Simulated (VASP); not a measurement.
# Cs3InO2 (P6mm) in VASP: single point with PBE

Aim: the single point of Cs3InO2 with PBE.

Everything below comes from runs of VASP 6.6.1. Logs are shortened: lines on timing, memory, paths and dates and some standing lists are left out, and cuts for length are marked.

**1. The cell of the first run**

Symmetry: P6mm, No. 183, hexagonal system. Conventional cell: a = 6.514 Å, b = 6.514 Å, c = 6.801 Å, α = 90.00°, β = 90.00°, γ = 120.00°. Within 3.3 Å of Cs (site symmetry 3m) lie 1 O at 2.47 Å. Within 4.4 Å of Cs (site symmetry 6mm) lie 2 In at 3.34 to 3.46 Å and 6 O at 3.82 Å. In (site symmetry 6mm) has 8 Cs at 3.34 to 3.77 Å within 4.4 Å. Within 3.3 Å of O (site symmetry 3m) lie 1 Cs at 2.47 Å.

The cell was generated, and may not be a known phase.

**2. Single point, PBE**

The input, INCAR:

```
ALGO     = Normal         # electronic algorithm
EDIFF    = 1E-6           # SCF threshold, eV
ENCUT    = 600            # plane-wave cutoff, eV
GGA      = PE             # functional
GGA_COMPAT= False        
ISIF     = 2              # what is computed and relaxed
ISMEAR   = 0              # smearing method
LASPH    = True           # aspherical terms in the spheres
LCHARG   = False          # write CHGCAR
LREAL    = False          # projectors in reciprocal space
LWAVE    = False          # write WAVECAR
NBANDS   = 35             # bands
NELM     = 120            # most SCF steps
PREC     = Accurate       # precision mode
SIGMA    = 0.15           # smearing width, eV
```

The input, KPOINTS:

```
k-points
0
Gamma
  3 3 2
```

The input, POSCAR:

```
Cs3InO2
1.0
    6.5138246100      0.0000000000      0.0000000000
   -3.2569123050      5.6411375880      0.0000000000
    0.0000000000      0.0000000000      6.8011840635
Cs In O
3 1 2
Direct
    0.3333333333      0.6666666667      0.1601207415
    0.6666666667      0.3333333333      0.1601207415
    0.0000000000      0.0000000000      0.6985982589
    0.0000000000      0.0000000000      0.1894156115
    0.3333333333      0.6666666667      0.7974263133
    0.6666666667      0.3333333333      0.7974263133
```

Potentials or basis: VASP PAW PBE potentials, release 64 (Cs_sv, In_d, O).

Launch:

```bash
$ cat potpaw_PBE.64/Cs_sv/POTCAR potpaw_PBE.64/In_d/POTCAR potpaw_PBE.64/O/POTCAR > POTCAR
$ mpirun -np 1 vasp_std > vasp.out
```

OUTCAR:

```text
EDIFF = 1E-6
   ENCUT = 600
   GGA = PE
   ISIF = 2
   ISMEAR = 0
   LASPH = True
   LREAL = False
   NELM = 120
   PREC = Accurate

 ion  position               nearest neighbor table
   1  0.333  0.667  0.160-   5 2.47
   2  0.667  0.333  0.160-   6 2.47
   3  0.000  0.000  0.699-   4 3.34   4 3.46
   4  0.000  0.000  0.189-   3 3.34   3 3.46
   5  0.333  0.667  0.797-   1 2.47
   6  0.667  0.333  0.797-   2 2.47

  LATTYP: Found a hexagonal cell.
 ALAT       =     6.5138246100
 C/A-ratio  =     1.0441153194

  Lattice vectors:

 A1 = (   6.5138246100,   0.0000000000,   0.0000000000)
 A2 = (  -3.2569123050,   5.6411375880,   0.0000000000)
 A3 = (   0.0000000000,   0.0000000000,   6.8011840635)

Analysis of symmetry for initial positions (statically):
=====================================================================
 Subroutine PRICEL returns:
 Original cell was already a primitive cell.

 Routine SETGRP: Setting up the symmetry group for a
 hexagonal supercell.

 Subroutine GETGRP returns: Found 12 space group operations
 (whereof 12 operations were pure point group operations)
 out of a pool of 24 trial point group operations.

The static configuration has the point symmetry C_6v.

Analysis of symmetry for dynamics (positions and initial velocities):
=====================================================================
 Subroutine PRICEL returns:
 Original cell was already a primitive cell.

 Routine SETGRP: Setting up the symmetry group for a
 hexagonal supercell.

 Subroutine GETGRP returns: Found 12 space group operations
 (whereof 12 operations were pure point group operations)
 out of a pool of 24 trial point group operations.

The dynamic configuration has the point symmetry C_6v.

 Subroutine INISYM returns: Found 12 space group operations
 (whereof 12 operations are pure point group operations),
 and found     1 'primitive' translations

----------------------------------------------------------------------------------------

                                     Primitive cell

  volume of cell :     249.9121

  direct lattice vectors                    reciprocal lattice vectors
     6.513824610  0.000000000  0.000000000     0.153519639  0.088634605  0.000000000
    -3.256912305  5.641137588  0.000000000     0.000000000  0.177269209  0.000000000
     0.000000000  0.000000000  6.801184064     0.000000000  0.000000000  0.147033221

  length of vectors
     6.513824610  6.513824610  6.801184064     0.177269209  0.177269209  0.147033221

  position of ions in fractional coordinates (direct lattice)
     0.333333333  0.666666667  0.160120742
     0.666666667  0.333333333  0.160120742
     0.000000000  0.000000000  0.698598259
     0.000000000  0.000000000  0.189415612
     0.333333333  0.666666667  0.797426313
     0.666666667  0.333333333  0.797426313

  ion indices of the primitive-cell ions
   primitive index   ion index
                 1           1
                 2           2
                 3           3
                 4           4
                 5           5
                 6           6

----------------------------------------------------------------------------------------

 KPOINTS: k-points

Automatic generation of k-mesh.
 Grid dimensions read from file:
 generate k-points for:    3    3    2

 Generating k-lattice:

  Cartesian coordinates                     Fractional coordinates (reciprocal lattice)
     0.051173213  0.029544868  0.000000000     0.333333333  0.000000000  0.000000000
     0.000000000  0.059089736  0.000000000     0.000000000  0.333333333  0.000000000
     0.000000000  0.000000000  0.073516611     0.000000000  0.000000000  0.500000000

  Length of vectors
     0.059089736  0.059089736  0.073516611

  Shift w.r.t. Gamma in fractional coordinates (k-lattice)
     0.000000000  0.000000000  0.000000000

 Subroutine IBZKPT returns following result:
 ===========================================

 Found      6 irreducible k-points:

 Following reciprocal coordinates:
            Coordinates               Weight
  0.000000  0.000000  0.000000      1.000000
  0.333333  0.000000  0.000000      6.000000
  0.333333  0.333333  0.000000      2.000000
  0.000000  0.000000  0.500000      1.000000
  0.333333  0.000000  0.500000      6.000000
  0.333333  0.333333  0.500000      2.000000
   k-points           NKPTS =      6   k-points in BZ     NKDIM =      6   number of bands    NBANDS=     35
   number of dos      NEDOS =    301   number of ions     NIONS =      6
   total plane-waves  NPLWV = 157464
   dimension x,y,z NGX =    54 NGY =   54 NGZ =   54
   dimension x,y,z NGXF=   108 NGYF=  108 NGZF=  108
   ions per type =               3   1   2
   NGX,Y,Z   is equivalent  to a cutoff of  13.78, 13.78, 13.20 a.u.
   NGXF,Y,Z  is equivalent  to a cutoff of  27.56, 27.56, 26.40 a.u.
 SYSTEM =  unknown system
   PREC   = accura    normal or accurate (medium, high low for compatibility)
   ISTART =      0    job   : 0-new  1-cont  2-samecut
   ICHARG =      2    charge: 1-file 2-atom 10-const
   ISPIN  =      1    spin polarized calculation?
   LNONCOLLINEAR =      F non collinear calculations
   LSORBIT =      F    spin-orbit coupling
   LASPH  =      T    aspherical Exc in radial PAW
   ENCUT  =  600.0 eV  44.10 Ry    6.64 a.u.  13.01 13.01 13.58*2*pi/ulx,y,z
   NELM   =    120;   NELMIN=  2; NELMDL= -5     # of ELM steps
   EDIFF  = 0.1E-05   stopping-criterion for ELM
   LREAL  =      F    real-space projection
   EDIFFG = 0.1E-04   stopping-criterion for IOM
   NSW    =      0    number of steps for IOM
   IBRION =     -1    ionic relax: 0-MD 1-quasi-New 2-CG
   NFREE  =      0    steps in history (QN), initial steepest desc. (CG)
   ISIF   =      2    stress and relaxation
   ISYM   =      2    0-nonsym 1-usesym 2-fastsym
   POTIM  = 0.5000    time-step for ionic-motion
   TEBEG  =    0.0;   TEEND  =   0.0 temperature during run
   PSTRESS=    0.0 pullay stress
   NELECT =      52.0000    total number of electrons
   NUPDOWN=      -1.0000    fix difference up-down
   EMIN   =  10.00;   EMAX   =-10.00  energy-range for DOS
   EFERMI =   0.00;   METHOD = LEGACY
   ISMEAR =     0;   SIGMA  =   0.15  broadening in eV -4-tet -1-fermi 0-gaus
   EFERMI_NEDOS =   21; number of points for ismear=-14 and -15
   IALGO  =     38    algorithm
   IMIX   =      4    mixing-type and parameters
     AMIX     =   0.40;   BMIX     =  1.00
     AMIX_MAG =   1.60;   BMIX_MAG =  1.00
  volume/ion in A,a.u.               =      41.65       281.08
  Fermi-wavevector in a.u.,A,eV,Ry     =   0.970093  1.833211 12.804185  0.941081
  Thomas-Fermi vector in A             =   2.100200
   LORBIT       =      0    0 simple, 1 ext, 2 COOP (PROOUT), +10 PAW based schemes
   GGA     = PE    functional components
   LHFCALC =     F    Hartree Fock is set to
   AEXX    =    0.0000 exact exchange contribution
   IVDW    =     0    specifies the selected vdW correction
   LEPSILON=     F    determine dielectric tensor
   LRPA    =     F    only Hartree local field effects (RPA)
 non-spin polarized calculation
 Gauss-broadening in eV      SIGMA  =   0.15
  energy-cutoff  :      600.00
  volume of cell :      249.91
 maximum number of plane-waves:      8367
 NGX is ok and might be reduce to    54

 number of electron      51.9999994 magnetization

 Free energy of the ion-electron system (eV)
  ---------------------------------------------------
  ext. energy  EPLUGINS =         0.00000000
  ---------------------------------------------------
  free energy    TOTEN  =       -13.62347638 eV

  energy without entropy =      -13.41196746  energy(sigma->0) =      -13.51772192

 E-fermi :   0.7133     XC(G=0):  -7.2388

 val. band max:        0.7128166899   @ k =   0.0000   0.0000   0.0000
 cond. band min:       0.7159372725   @ k =   0.3333   0.3333   0.5000
 fundamental gap:      0.0031205826
 Fermi energy:         0.7132637758

 k-point     1 :       0.0000    0.0000    0.0000
  band No.  band energies     occupation
      1     -21.2942      2.00000
      2     -21.0813      2.00000
      3     -21.0145      2.00000
      4     -14.6932      2.00000
      5     -14.6607      2.00000
      6     -14.6607      2.00000
[... 27 lines left out ...]
     34       4.7734      0.00000
     35       5.0448      0.00000

 k-point     2 :       0.3333    0.0000    0.0000
  band No.  band energies     occupation
      1     -21.2362      2.00000
      2     -21.0827      2.00000
      3     -21.0746      2.00000
      4     -14.6951      2.00000
      5     -14.6610      2.00000
      6     -14.6608      2.00000
[... 27 lines left out ...]
     34       5.5396      0.00000
     35       5.9316      0.00000

 k-point     3 :       0.3333    0.3333    0.0000
  band No.  band energies     occupation
      1     -21.1564      2.00000
      2     -21.1564      2.00000
      3     -21.0822      2.00000
      4     -14.6961      2.00000
      5     -14.6610      2.00000
      6     -14.6610      2.00000
[... 27 lines left out ...]
     34       4.3178      0.00000
     35       5.4060      0.00000

 k-point     4 :       0.0000    0.0000    0.5000
  band No.  band energies     occupation
      1     -21.2927      2.00000
      2     -21.0794      2.00000
      3     -21.0141      2.00000
      4     -14.7134      2.00000
      5     -14.6612      2.00000
      6     -14.6612      2.00000
[... 27 lines left out ...]
     34       5.8846      0.00000
     35       5.8846      0.00000

 k-point     5 :       0.3333    0.0000    0.5000
  band No.  band energies     occupation
      1     -21.2352      2.00000
      2     -21.0795      2.00000
      3     -21.0747      2.00000
      4     -14.7150      2.00000
      5     -14.6616      2.00000
      6     -14.6612      2.00000
[... 27 lines left out ...]
     34       5.5112      0.00000
     35       5.9943      0.00000

 k-point     6 :       0.3333    0.3333    0.5000
  band No.  band energies     occupation
      1     -21.1560      2.00000
      2     -21.1560      2.00000
      3     -21.0792      2.00000
      4     -14.7159      2.00000
      5     -14.6615      2.00000
      6     -14.6615      2.00000
[... 27 lines left out ...]
     34       4.9984      0.00000
     35       5.2779      0.00000

------------------------ aborting loop because EDIFF is reached ----------------------------------------

  FORCE on cell =-STRESS in cart. coord.  units (eV):
  Direction    XX          YY          ZZ          XY          YZ          ZX
  --------------------------------------------------------------------------------------
  -------------------------------------------------------------------------------------
  Total        0.9974187      0.9974187      1.1607304      0.0000000      0.0000000      0.0000000
  in kB        6.3944151      6.3944151      7.4414000      0.0000000      0.0000000      0.0000000
  external PRESSURE =       6.7434101 kB  Pullay stress =       0.0000000 kB

 VOLUME and BASIS-vectors are now :
 -----------------------------------------------------------------------------
  energy-cutoff  :      600.00
  volume of cell :      249.91
      direct lattice vectors                 reciprocal lattice vectors
     6.513824610  0.000000000  0.000000000     0.153519639  0.088634605  0.000000000
    -3.256912305  5.641137588  0.000000000     0.000000000  0.177269209  0.000000000
     0.000000000  0.000000000  6.801184064     0.000000000  0.000000000  0.147033221

 POSITION                                       TOTAL-FORCE (eV/Angst)
 -----------------------------------------------------------------------------------
     -0.00000      3.76076      1.08901         0.000000     -0.000000      0.101970
      3.25691      1.88038      1.08901        -0.000000      0.000000      0.101970
      0.00000      0.00000      4.75130        -0.000000      0.000000     -0.087031
      0.00000      0.00000      1.28825        -0.000000     -0.000000      0.071167
     -0.00000      3.76076      5.42344        -0.000000      0.000000     -0.094038
      3.25691      1.88038      5.42344         0.000000      0.000000     -0.094038
 -----------------------------------------------------------------------------------
    total drift:                                0.000000      0.000000      0.000352

  FREE ENERGIE OF THE ION-ELECTRON SYSTEM (eV)
  ---------------------------------------------------
  free  energy   TOTEN  =       -13.6234763819 eV

  energy  without entropy=      -13.4119674615  energy(sigma->0) =      -13.51772192
```

Run time: 2.7 min. Hardware: 1 thread of Intel Xeon 8481C, shared host; peak memory 0.43 GiB.

What came out:

```
Free energy            : -13.6235 eV
Pressure               : 0.7 GPa
Largest force          : 0.102 eV/Å
Band gap on the k mesh : zero (bands 26 and 27 overlap by 0.09 eV)
```

Forces in eV/Å, atoms in the order of the input:
```
Cs   0.000  0.000  0.102
Cs   0.000  0.000  0.102
Cs   0.000  0.000 -0.087
In   0.000  0.000  0.071
O    0.000  0.000 -0.094
O    0.000  0.000 -0.094
```

Caveat: the k points lie up to 0.46 Å⁻¹ apart; spin-orbit coupling is left out, which moves the levels of the heavy elements.
